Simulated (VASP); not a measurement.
Input of a VASP 6.6.1 run:

INCAR

```
SYSTEM = Mn
ALGO = Normal
EDIFF = 1E-6
ENCUT = 520
GGA = PS
ISIF = 2
ISMEAR = -1
LASPH = .TRUE.
LCHARG = .FALSE.
LREAL = .FALSE.
LWAVE = .FALSE.
NBANDS = 12
NELM = 100
PREC = Accurate
SIGMA = 0.1
```

Contents of KPOINTS:

```
k-points
0
G
  16 16 16
  0 0 0
```

Contents of POSCAR:

```
Mn
1.0
    2.3117378289      0.0000000000      0.0000000000
    0.0000000000      2.3117378289      0.0000000000
    0.0000000000      0.0000000000      2.3117378289
Mn
1
Direct
    0.0000000000      0.0000000000      0.0000000000
```

Potentials or basis: VASP PAW PBE potentials, release 64 (Mn_pv).

The run is started by

```bash
$ cat potpaw_PBE.64/Mn_pv/POTCAR > POTCAR
$ mpirun -np 1 vasp_std > vasp.out
```

Question: Estimate the pressure.

Answer: -15.0 GPa.

Caveat: the PAW data sets were made with another functional, which shifts forces and pressure a little; the run has no spin polarisation. Spin polarisation is off, so any magnetic state and its effect on volume and gap are missing.

Run time: the PBEsol single point behind this needed 6.4 s on one MPI rank of Intel Xeon 6975P-C (Granite Rapids). The host was shared, so the time is rough.
